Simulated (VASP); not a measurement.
Set up this calculation in VASP 6.6.1, as the native input.

| Quantity | Value |
| --- | --- |
| Task | single point |
| Functional | LDA |
| Potentials or basis | VASP PAW LDA potentials, release 64 (Mg) |
| Cutoff | 520 eV |
| k mesh | 12 × 12 × 12 |
| Occupations | fermi-dirac, width 0.08 eV |
| Spin | no spin polarisation |
| Dipole correction | no |
| k mesh for the DOS | 18 × 18 × 18 |
| Occupations for the DOS | tetrahedron |
| Further INCAR settings | ALGO = Normal; EDIFF = 1e-06; NBANDS = 9 |

Crystal: Mg.

```
Mg
1.0
     0.00000    3.34847    3.34847
     3.34847    0.00000    3.34847
     3.34847    3.34847    0.00000
Mg
2
Direct
  0.87500 0.87500 0.87500
  0.12500 0.12500 0.12500
```

This isn't the form of Mg at room conditions, which is hcp.

These files were run (other wordings do the same):

POSCAR

```
Mg
1.0
    0.0000000000      3.3484686747      3.3484686747
    3.3484686747      0.0000000000      3.3484686747
    3.3484686747      3.3484686747      0.0000000000
Mg
2
Direct
   -0.1250000000     -0.1250000000     -0.1250000000
    0.1250000000      0.1250000000      0.1250000000
```

INCAR.step1

```
PREC = Accurate
ENCUT = 520
EDIFF = 1E-6
ISMEAR = -1
SIGMA = 0.08
LREAL = False
LASPH = True
NELM = 80
ALGO = Normal
ISIF = 2
LWAVE = False
LCHARG = True
GGA = CA
NBANDS = 9
```

KPOINTS.step1

```
Automatic mesh
0
Gamma
  12 12 12
```

INCAR.step2

```
PREC = Accurate
ENCUT = 520
EDIFF = 1E-6
ISMEAR = -5
SIGMA = 0.08
LREAL = False
LASPH = True
NELM = 80
ALGO = Normal
ISIF = 2
LWAVE = False
LCHARG = False
GGA = CA
LORBIT = 11
NBANDS = 9
NEDOS = 2001
ICHARG = 11
```

KPOINTS.step2

```
Automatic mesh
0
Gamma
  18 18 18
```

Potentials or basis: VASP PAW LDA potentials, release 64 (Mg).

Launch:

```bash
$ cat potpaw_LDA.64/Mg/POTCAR > POTCAR
$ cp INCAR.step1 INCAR
$ cp KPOINTS.step1 KPOINTS
$ mpirun -np 1 vasp_std > vasp.out
$ cp INCAR.step2 INCAR
$ cp KPOINTS.step2 KPOINTS
$ mpirun -np 1 vasp_std > vasp.out
```

It gave:

```
Valence electrons inside the program's atomic spheres : Mg 0.38
```

It took 44 s on 1 thread of Intel Xeon 8481C, on a shared host, peak memory 0.26 GiB.
